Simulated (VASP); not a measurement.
# KTaO3 (Pm-3m) in VASP: relaxation of cell and atoms with revPBE

Aim: the relaxation of cell and atoms of KTaO3 with revPBE.

All numbers are computed with VASP 6.6.1; they aren't measurements. Logs are shortened: lines on timing, memory, paths and dates and some standing lists are left out, and cuts for length are marked.

## (1) The cell of the first run

Symmetry: Pm-3m, No. 221, cubic system. The conventional cell has a = 3.988 Å, b = 3.988 Å, c = 3.988 Å, α = 90.00°, β = 90.00°, γ = 90.00°. Within 3.7 Å of K (site symmetry m-3m) lie 12 O at 2.82 Å and 8 Ta at 3.45 Å. Within 2.6 Å of Ta (site symmetry m-3m) lie 6 O at 1.99 Å. Within 2.6 Å of O (site symmetry 4/mmm) lie 2 Ta at 1.99 Å.

## (2) Relaxation of cell and atoms, revPBE

INCAR

```
PREC     = Accurate       # precision mode
ENCUT    = 600            # plane-wave cutoff, eV
EDIFF    = 1E-7           # SCF threshold, eV
ISMEAR   = 0              # smearing method
SIGMA    = 0.02           # smearing width, eV
LREAL    = False          # projectors in reciprocal space
LASPH    = True           # aspherical terms in the spheres
NELM     = 120            # most SCF steps
ALGO     = Normal         # electronic algorithm
ISIF     = 3              # what is computed and relaxed
LWAVE    = False          # write WAVECAR
LCHARG   = False          # write CHGCAR
GGA      = RE             # functional
IBRION   = 2              # ionic algorithm
NSW      = 80             # ionic steps
EDIFFG   = -0.01          # ionic threshold
GGA_COMPAT= False        
NELMIN   = 4
```

KPOINTS

```
Automatic mesh
0
Gamma
  7 7 7
```

POSCAR

```
KTaO3
1.0
    3.9883000000      0.0000000000      0.0000000000
    0.0000000000      3.9883000000      0.0000000000
    0.0000000000      0.0000000000      3.9883000000
K Ta O
1 1 3
Direct
    0.5000000000      0.5000000000      0.5000000000
    0.0000000000      0.0000000000      0.0000000000
    0.5000000000      0.0000000000      0.0000000000
    0.0000000000      0.5000000000      0.0000000000
    0.0000000000      0.0000000000      0.5000000000
```

Potentials or basis: VASP PAW PBE potentials, release 64 (K_sv, Ta_pv, O).

On the command line:

```bash
$ cat potpaw_PBE.64/K_sv/POTCAR potpaw_PBE.64/Ta_pv/POTCAR potpaw_PBE.64/O/POTCAR > POTCAR
$ mpirun -np 1 vasp_std > vasp.out
```

OUTCAR:

```text
PREC = Accurate
   ENCUT = 600
   EDIFF = 1E-7
   ISMEAR = 0
   LREAL = False
   LASPH = True
   NELM = 120
   ISIF = 3
   GGA = RE
   IBRION = 2
   NSW = 80
   EDIFFG = -0.01
   NELMIN = 4

 ion  position               nearest neighbor table
   1  0.500  0.500  0.500-   3 2.82   4 2.82   5 2.82   3 2.82   4 2.82   3 2.82   5 2.82   3 2.82
                             4 2.82   5 2.82   4 2.82   5 2.82   2 3.45   2 3.45   2 3.45   2 3.45
   2  0.000  0.000  0.000-   3 1.99   4 1.99   5 1.99   5 1.99   4 1.99   3 1.99   1 3.45   1 3.45
                             1 3.45   1 3.45   1 3.45   1 3.45   1 3.45   1 3.45
   3  0.500  0.000  0.000-   2 1.99   2 1.99   1 2.82   1 2.82   1 2.82   1 2.82
   4  0.000  0.500  0.000-   2 1.99   2 1.99   1 2.82   1 2.82   1 2.82   1 2.82
   5  0.000  0.000  0.500-   2 1.99   2 1.99   1 2.82   1 2.82   1 2.82   1 2.82

  LATTYP: Found a simple cubic cell.
 ALAT       =     3.9883000000

  Lattice vectors:

 A1 = (   3.9883000000,   0.0000000000,   0.0000000000)
 A2 = (   0.0000000000,   3.9883000000,   0.0000000000)
 A3 = (   0.0000000000,   0.0000000000,   3.9883000000)

Analysis of symmetry for initial positions (statically):
=====================================================================
 Subroutine PRICEL returns:
 Original cell was already a primitive cell.

 Routine SETGRP: Setting up the symmetry group for a
 simple cubic supercell.

 Subroutine GETGRP returns: Found 48 space group operations
 (whereof 48 operations were pure point group operations)
 out of a pool of 48 trial point group operations.

The static configuration has the point symmetry O_h .

Analysis of symmetry for dynamics (positions and initial velocities):
=====================================================================
 Subroutine PRICEL returns:
 Original cell was already a primitive cell.

 Routine SETGRP: Setting up the symmetry group for a
 simple cubic supercell.

 Subroutine GETGRP returns: Found 48 space group operations
 (whereof 48 operations were pure point group operations)
 out of a pool of 48 trial point group operations.

The dynamic configuration has the point symmetry O_h .

 Subroutine INISYM returns: Found 48 space group operations
 (whereof 48 operations are pure point group operations),
 and found     1 'primitive' translations

----------------------------------------------------------------------------------------

                                     Primitive cell
[... 82 lines left out ...]
 SYSTEM =  unknown system
   PREC   = accura    normal or accurate (medium, high low for compatibility)
   ISTART =      0    job   : 0-new  1-cont  2-samecut
   ICHARG =      2    charge: 1-file 2-atom 10-const
   ISPIN  =      1    spin polarized calculation?
   LNONCOLLINEAR =      F non collinear calculations
   LSORBIT =      F    spin-orbit coupling
   LASPH  =      T    aspherical Exc in radial PAW
   ENCUT  =  600.0 eV  44.10 Ry    6.64 a.u.   7.97  7.97  7.97*2*pi/ulx,y,z
   NELM   =    120;   NELMIN=  4; NELMDL= -5     # of ELM steps
   EDIFF  = 0.1E-06   stopping-criterion for ELM
   LREAL  =      F    real-space projection
   EDIFFG = -.1E-01   stopping-criterion for IOM
   NSW    =     80    number of steps for IOM
   IBRION =      2    ionic relax: 0-MD 1-quasi-New 2-CG
   NFREE  =      1    steps in history (QN), initial steepest desc. (CG)
   ISIF   =      3    stress and relaxation
   ISYM   =      2    0-nonsym 1-usesym 2-fastsym
   POTIM  = 0.5000    time-step for ionic-motion
   TEBEG  =    0.0;   TEEND  =   0.0 temperature during run
   PSTRESS=    0.0 pullay stress
   NELECT =      38.0000    total number of electrons
   NUPDOWN=      -1.0000    fix difference up-down
   EMIN   =  10.00;   EMAX   =-10.00  energy-range for DOS
   EFERMI =   0.00;   METHOD = LEGACY
   ISMEAR =     0;   SIGMA  =   0.02  broadening in eV -4-tet -1-fermi 0-gaus
   EFERMI_NEDOS =   21; number of points for ismear=-14 and -15
   IALGO  =     38    algorithm
   IMIX   =      4    mixing-type and parameters
     AMIX     =   0.40;   BMIX     =  1.00
     AMIX_MAG =   1.60;   BMIX_MAG =  1.00
  volume/ion in A,a.u.               =      12.69        85.62
  Fermi-wavevector in a.u.,A,eV,Ry     =   1.380008  2.607837 25.911228  1.904422
  Thomas-Fermi vector in A             =   2.504925
   LORBIT       =      0    0 simple, 1 ext, 2 COOP (PROOUT), +10 PAW based schemes
   GGA     = RE    functional components
   LHFCALC =     F    Hartree Fock is set to
   AEXX    =    0.0000 exact exchange contribution
   IVDW    =     0    specifies the selected vdW correction
   LEPSILON=     F    determine dielectric tensor
   LRPA    =     F    only Hartree local field effects (RPA)
 conjugate gradient relaxation of ions
 non-spin polarized calculation
 Gauss-broadening in eV      SIGMA  =   0.02
  energy-cutoff  :      600.00
  volume of cell :       63.44
 maximum number of plane-waves:      2146
 NGX is ok and might be reduce to    32
   NGX = 15   NGY = 15   NGZ = 15

--------------------------------------- Ionic step        1  -------------------------------------------

 number of electron      37.9999990 magnetization

 Free energy of the ion-electron system (eV)
  ---------------------------------------------------
  ext. energy  EPLUGINS =         0.00000000
  ---------------------------------------------------
  free energy    TOTEN  =       -39.27727817 eV

  energy without entropy =      -39.27727817  energy(sigma->0) =      -39.27727817

------------------------ aborting loop because EDIFF is reached ----------------------------------------

  FORCE on cell =-STRESS in cart. coord.  units (eV):
  Direction    XX          YY          ZZ          XY          YZ          ZX
  --------------------------------------------------------------------------------------
  -------------------------------------------------------------------------------------
  Total        3.5976065      3.5976065      3.5976065     -0.0000000      0.0000000     -0.0000000
  in kB       90.8575002     90.8575002     90.8575002     -0.0000000      0.0000000     -0.0000000
  external PRESSURE =      90.8575002 kB  Pullay stress =       0.0000000 kB
[... 65 lines left out ...]
--------------------------------------- Ionic step        3  -------------------------------------------

 number of electron      38.0000017 magnetization

 Free energy of the ion-electron system (eV)
  ---------------------------------------------------
  ext. energy  EPLUGINS =         0.00000000
  ---------------------------------------------------
  free energy    TOTEN  =       -39.35822900 eV

  energy without entropy =      -39.35822900  energy(sigma->0) =      -39.35822900

 E-fermi :   1.6509     XC(G=0): -10.4196

 val. band max:        1.5513106106   @ k =   0.4286   0.4286   0.4286
 cond. band min:       3.7139861395   @ k =   0.0000   0.0000   0.0000
 fundamental gap:      2.1626755289
 Fermi energy:         1.6509190622

 k-point     1 :       0.0000    0.0000    0.0000
  band No.  band energies     occupation
      1     -32.7647      2.00000
      2     -32.7647      2.00000
      3     -32.7647      2.00000
      4     -25.8548      2.00000
      5     -15.8400      2.00000
      6     -15.1615      2.00000
[... 541 lines left out ...]
  FREE ENERGIE OF THE ION-ELECTRON SYSTEM (eV)
  ---------------------------------------------------
  free  energy   TOTEN  =       -39.3582290020 eV

  energy  without entropy=      -39.3582290020  energy(sigma->0) =      -39.35822900

 reached required accuracy - stopping structural energy minimisation
```

OSZICAR:

```text
N       E                     dE             d eps       ncg     rms          rms(c)
DAV:   1     0.365468096902E+03    0.36547E+03   -0.23048E+04   920   0.185E+03
DAV:   2    -0.263309925520E+02   -0.39180E+03   -0.38602E+03  1117   0.481E+02
DAV:   3    -0.468902856585E+02   -0.20559E+02   -0.20511E+02  1189   0.110E+02
[... 32 lines left out ...]
DAV:   7    -0.393582274033E+02   -0.60376E-04   -0.80893E-05  1490   0.573E-02    0.133E-02
DAV:   8    -0.393582287914E+02   -0.13881E-05   -0.28397E-06  1161   0.139E-02    0.238E-03
DAV:   9    -0.393582293489E+02   -0.55751E-06   -0.40428E-07  1351   0.555E-03    0.108E-03
DAV:  10    -0.393582289085E+02    0.44048E-06   -0.34452E-08   719   0.188E-03    0.546E-04
DAV:  11    -0.393582290020E+02   -0.93559E-07   -0.10087E-08   649   0.913E-04
   3 F= -.39358229E+02 E0= -.39358229E+02  d E =-.809508E-01
```

It took 86 s on 1 thread of Intel Xeon 8481C, shared host; peak memory 0.21 GiB.

Results:

```
Free energy                           : -39.3582 eV
Relaxed volume                        : 13.29 Å³/atom
Relaxed cell                          : a = 4.051 Å, b = 4.051 Å, c = 4.051 Å, α = 90.00°, β = 90.00°, γ = 90.00°
Space group after relaxing (to 0.1 Å) : Pm-3m (No. 221)
Energy gained by relaxing             : 16.2 meV/atom
Ionic steps                           : 3
Pressure after relaxing               : -0.1 GPa
Band gap on the k mesh                : 2.16 eV (least direct gap 2.74 eV)
```

Step by step:
| step | energy change (eV) | largest force (eV/Å) | pressure (GPa) | volume (Å³) |
| --- | --- | --- | --- | --- |
| 1 | 0.0000 | 0.0000 | 9.09 | 63.44 |
| 2 | 0.0312 | 0.0000 | -8.84 | 70.28 |
| 3 | -0.0810 | 0.0000 | -0.09 | 66.46 |

Final structure:
```xyz
5
Lattice="4.0505 0.0000 0.0000 0.0000 4.0505 0.0000 0.0000 0.0000 4.0505" Properties=species:S:1:pos:R:3 pbc="T T T"
K     2.0253    2.0253    2.0253
Ta    0.0000    0.0000    0.0000
O     2.0253    0.0000    0.0000
O     0.0000    2.0253    0.0000
O     0.0000    0.0000    2.0253
```

Caveat: the PAW data sets were made with another functional, which shifts forces and pressure a little; spin-orbit coupling is left out, which moves the levels of the heavy elements; an odd mesh through Γ misses points on the zone boundary, where band edges can lie. Zero-point motion and thermal expansion aren't in these numbers.
